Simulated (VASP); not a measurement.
# In3Sb (Pm-3m) in VASP: notebook, part 2 of 2

VASP 6.6.1.

**3. Single point, PBEsol**

This run uses another cell than the first one, of 26.60 Å³/atom.

Contents of INCAR:

```
  PREC = Accurate
  ENCUT = 500
  EDIFF = 1E-6
  ISMEAR = -1
  SIGMA = 0.01
  LREAL = False
  LASPH = True
  NELM = 120
  ALGO = Normal
  ISIF = 2
  LWAVE = False
  LCHARG = False
  GGA = PS
  NBANDS = 30
  GGA_COMPAT = False
```

Contents of KPOINTS:

```
regular mesh
0
Gamma
  3 3 3
```

Contents of POSCAR:

```
In3Sb
1.0
    4.7387980294      0.0000000000      0.0000000000
    0.0000000000      4.7387980294      0.0000000000
    0.0000000000      0.0000000000      4.7387980294
Sb In
1 3
Direct
    0.0000000000      0.0000000000      0.0000000000
    0.0000000000      0.5000000000      0.5000000000
    0.5000000000      0.0000000000      0.5000000000
    0.5000000000      0.5000000000      0.0000000000
```

Potentials or basis: VASP PAW PBE potentials, release 64 (Sb, In_d).

The run is started by

```
$ cat potpaw_PBE.64/Sb/POTCAR potpaw_PBE.64/In_d/POTCAR > POTCAR
$ mpirun -np 1 vasp_std > vasp.out
```

OUTCAR:

```text
PREC = Accurate
   ENCUT = 500
   EDIFF = 1E-6
   ISMEAR = -1
   LREAL = False
   LASPH = True
   NELM = 120
   ISIF = 2
   GGA = PS

 ion  position               nearest neighbor table
   1  0.000  0.000  0.000-   2 3.35   3 3.35   4 3.35   2 3.35   3 3.35   2 3.35   4 3.35   2 3.35
                             3 3.35   4 3.35   3 3.35   4 3.35
   2  0.000  0.500  0.500-   1 3.35   3 3.35   4 3.35   1 3.35   4 3.35   1 3.35   3 3.35   1 3.35
                             3 3.35   4 3.35   4 3.35   3 3.35
   3  0.500  0.000  0.500-   1 3.35   2 3.35   4 3.35   1 3.35   4 3.35   2 3.35   4 3.35   4 3.35
                             1 3.35   2 3.35   1 3.35   2 3.35
   4  0.500  0.500  0.000-   1 3.35   2 3.35   3 3.35   2 3.35   3 3.35   1 3.35   3 3.35   3 3.35
                             1 3.35   2 3.35   2 3.35   1 3.35

  LATTYP: Found a simple cubic cell.
 ALAT       =     4.7387980294

  Lattice vectors:

 A1 = (   4.7387980294,   0.0000000000,   0.0000000000)
 A2 = (   0.0000000000,   4.7387980294,   0.0000000000)
 A3 = (   0.0000000000,   0.0000000000,   4.7387980294)

Analysis of symmetry for initial positions (statically):
=====================================================================
 Subroutine PRICEL returns:
 Original cell was already a primitive cell.

 Routine SETGRP: Setting up the symmetry group for a
 simple cubic supercell.

 Subroutine GETGRP returns: Found 48 space group operations
 (whereof 48 operations were pure point group operations)
 out of a pool of 48 trial point group operations.

The static configuration has the point symmetry O_h .

Analysis of symmetry for dynamics (positions and initial velocities):
=====================================================================
 Subroutine PRICEL returns:
 Original cell was already a primitive cell.

 Routine SETGRP: Setting up the symmetry group for a
 simple cubic supercell.

 Subroutine GETGRP returns: Found 48 space group operations
 (whereof 48 operations were pure point group operations)
 out of a pool of 48 trial point group operations.

The dynamic configuration has the point symmetry O_h .

 Subroutine INISYM returns: Found 48 space group operations
 (whereof 48 operations are pure point group operations),
 and found     1 'primitive' translations

----------------------------------------------------------------------------------------

                                     Primitive cell

  volume of cell :     106.4154

  direct lattice vectors                    reciprocal lattice vectors
     4.738798029  0.000000000  0.000000000     0.211023976  0.000000000  0.000000000
     0.000000000  4.738798029  0.000000000     0.000000000  0.211023976  0.000000000
     0.000000000  0.000000000  4.738798029     0.000000000  0.000000000  0.211023976

  length of vectors
     4.738798029  4.738798029  4.738798029     0.211023976  0.211023976  0.211023976

  position of ions in fractional coordinates (direct lattice)
     0.000000000  0.000000000  0.000000000
     0.000000000  0.500000000  0.500000000
     0.500000000  0.000000000  0.500000000
     0.500000000  0.500000000  0.000000000

  ion indices of the primitive-cell ions
   primitive index   ion index
                 1           1
                 2           2
                 3           3
                 4           4

----------------------------------------------------------------------------------------

 KPOINTS: regular mesh

Automatic generation of k-mesh.
 Grid dimensions read from file:
 generate k-points for:    3    3    3

 Generating k-lattice:

  Cartesian coordinates                     Fractional coordinates (reciprocal lattice)
     0.070341325  0.000000000  0.000000000     0.333333333  0.000000000  0.000000000
     0.000000000  0.070341325  0.000000000     0.000000000  0.333333333  0.000000000
     0.000000000  0.000000000  0.070341325     0.000000000  0.000000000  0.333333333

  Length of vectors
     0.070341325  0.070341325  0.070341325

  Shift w.r.t. Gamma in fractional coordinates (k-lattice)
     0.000000000  0.000000000  0.000000000

 Subroutine IBZKPT returns following result:
 ===========================================

 Found      4 irreducible k-points:

 Following reciprocal coordinates:
            Coordinates               Weight
  0.000000  0.000000  0.000000      1.000000
  0.333333  0.000000  0.000000      6.000000
  0.333333  0.333333  0.000000     12.000000
  0.333333  0.333333  0.333333      8.000000
   k-points           NKPTS =      4   k-points in BZ     NKDIM =      4   number of bands    NBANDS=     30
   number of dos      NEDOS =    301   number of ions     NIONS =      4
   total plane-waves  NPLWV =  46656
   dimension x,y,z NGX =    36 NGY =   36 NGZ =   36
   dimension x,y,z NGXF=    72 NGYF=   72 NGZF=   72
   ions per type =               1   3
   NGX,Y,Z   is equivalent  to a cutoff of  12.63, 12.63, 12.63 a.u.
   NGXF,Y,Z  is equivalent  to a cutoff of  25.26, 25.26, 25.26 a.u.
 SYSTEM =  unknown system
   PREC   = accura    normal or accurate (medium, high low for compatibility)
   ISTART =      0    job   : 0-new  1-cont  2-samecut
   ICHARG =      2    charge: 1-file 2-atom 10-const
   ISPIN  =      1    spin polarized calculation?
   LNONCOLLINEAR =      F non collinear calculations
   LSORBIT =      F    spin-orbit coupling
   LASPH  =      T    aspherical Exc in radial PAW
   ENCUT  =  500.0 eV  36.75 Ry    6.06 a.u.   8.64  8.64  8.64*2*pi/ulx,y,z
   NELM   =    120;   NELMIN=  2; NELMDL= -5     # of ELM steps
   EDIFF  = 0.1E-05   stopping-criterion for ELM
   LREAL  =      F    real-space projection
   EDIFFG = 0.1E-04   stopping-criterion for IOM
   NSW    =      0    number of steps for IOM
   IBRION =     -1    ionic relax: 0-MD 1-quasi-New 2-CG
   NFREE  =      0    steps in history (QN), initial steepest desc. (CG)
   ISIF   =      2    stress and relaxation
   ISYM   =      2    0-nonsym 1-usesym 2-fastsym
   POTIM  = 0.5000    time-step for ionic-motion
   TEBEG  =    0.0;   TEEND  =   0.0 temperature during run
   PSTRESS=    0.0 pullay stress
   NELECT =      44.0000    total number of electrons
   NUPDOWN=      -1.0000    fix difference up-down
   EMIN   =  10.00;   EMAX   =-10.00  energy-range for DOS
   EFERMI =   0.00;   METHOD = LEGACY
   ISMEAR =    -1;   SIGMA  =   0.01  broadening in eV -4-tet -1-fermi 0-gaus
   EFERMI_NEDOS =   21; number of points for ismear=-14 and -15
   IALGO  =     38    algorithm
   IMIX   =      4    mixing-type and parameters
     AMIX     =   0.40;   BMIX     =  1.00
     AMIX_MAG =   1.60;   BMIX_MAG =  1.00
  volume/ion in A,a.u.               =      26.60       179.53
  Fermi-wavevector in a.u.,A,eV,Ry     =   1.219619  2.304746 20.238266  1.487471
  Thomas-Fermi vector in A             =   2.354865
   LORBIT       =      0    0 simple, 1 ext, 2 COOP (PROOUT), +10 PAW based schemes
   GGA     = PS    functional components
   LHFCALC =     F    Hartree Fock is set to
   AEXX    =    0.0000 exact exchange contribution
   IVDW    =     0    specifies the selected vdW correction
   LEPSILON=     F    determine dielectric tensor
   LRPA    =     F    only Hartree local field effects (RPA)
 non-spin polarized calculation
  energy-cutoff  :      500.00
  volume of cell :      106.42
 maximum number of plane-waves:      2721
 NGX is ok and might be reduce to    36

 number of electron      44.0000047 magnetization

 Free energy of the ion-electron system (eV)
  ---------------------------------------------------
  ext. energy  EPLUGINS =         0.00000000
  ---------------------------------------------------
  free energy    TOTEN  =       -13.21430256 eV

  energy without entropy =      -13.20644080  energy(sigma->0) =      -13.21037168

 E-fermi :   7.9196     XC(G=0): -10.3339

 val. band max:        7.9018579814   @ k =   0.3333   0.0000   0.0000
 cond. band min:       7.9234693104   @ k =   0.3333   0.3333   0.0000
 fundamental gap:      0.0216113290
 Fermi energy:         7.9196358489

 k-point     1 :       0.0000    0.0000    0.0000
  band No.  band energies     occupation
      1      -7.2198      2.00000
      2      -7.2189      2.00000
      3      -7.2189      2.00000
      4      -7.2189      2.00000
      5      -7.0770      2.00000
      6      -7.0770      2.00000
[... 121 lines left out ...]
     29      13.9231      0.00000
     30      15.3330      0.00000

------------------------ aborting loop because EDIFF is reached ----------------------------------------

  FORCE on cell =-STRESS in cart. coord.  units (eV):
  Direction    XX          YY          ZZ          XY          YZ          ZX
  --------------------------------------------------------------------------------------
  -------------------------------------------------------------------------------------
  Total       -0.0207866     -0.0207866     -0.0207866      0.0000000      0.0000000      0.0000000
  in kB       -0.3129609     -0.3129609     -0.3129609      0.0000000      0.0000000      0.0000000
  external PRESSURE =      -0.3129609 kB  Pullay stress =       0.0000000 kB

 VOLUME and BASIS-vectors are now :
 -----------------------------------------------------------------------------
  energy-cutoff  :      500.00
  volume of cell :      106.42
      direct lattice vectors                 reciprocal lattice vectors
     4.738798029  0.000000000  0.000000000     0.211023976  0.000000000  0.000000000
     0.000000000  4.738798029  0.000000000     0.000000000  0.211023976  0.000000000
     0.000000000  0.000000000  4.738798029     0.000000000  0.000000000  0.211023976

 POSITION                                       TOTAL-FORCE (eV/Angst)
 -----------------------------------------------------------------------------------
      0.00000      0.00000      0.00000         0.000000      0.000000      0.000000
      0.00000      2.36940      2.36940         0.000000      0.000000      0.000000
      2.36940      0.00000      2.36940         0.000000      0.000000      0.000000
      2.36940      2.36940      0.00000         0.000000      0.000000      0.000000
 -----------------------------------------------------------------------------------
    total drift:                                0.000000      0.000000      0.000000

  FREE ENERGIE OF THE ION-ELECTRON SYSTEM (eV)
  ---------------------------------------------------
  free  energy   TOTEN  =       -13.2143025603 eV

  energy  without entropy=      -13.2064407951  energy(sigma->0) =      -13.21037168
```

stdout:

```text
POSCAR found type information on POSCAR SbIn
 POSCAR found :  2 types and       4 ions
 scaLAPACK will be used
 -----------------------------------------------------------------------------
|                                                                             |
|                                                                             |
|     You enforced a specific xc type in the INCAR file but a different       |
|     I HOPE YOU KNOW WHAT YOU ARE DOING!                                     |
|                                                                             |
 -----------------------------------------------------------------------------

 LDA part: xc-table for (Slater+PW92), standard interpolation
 POSCAR, INCAR and KPOINTS ok, starting setup
 FFT: planning ... GRIDC
 FFT: planning ... GRID_SOFT
 FFT: planning ... GRID
 WAVECAR not read
 entering main loop
```

It took 14 s on 1 thread of Intel Xeon 8481C, shared host; peak memory 0.2 GiB.

What came out:

```
Free energy            : -13.2143 eV
Pressure               : 0.0 GPa
Band gap on the k mesh : zero (bands 22 and 23 overlap by 0.66 eV)
```

Caveat: the k points lie up to 0.44 Å⁻¹ apart, too coarse for converged energies and pressures of a metal; semilocal functionals underestimate gaps, and a narrow one can read as zero; the PAW data sets were made with another functional, which shifts forces and pressure a little; spin-orbit coupling is left out, which moves the levels of the heavy elements.

The gap in the log of VASP goes by the Fermi energy; the results here count the filled bands.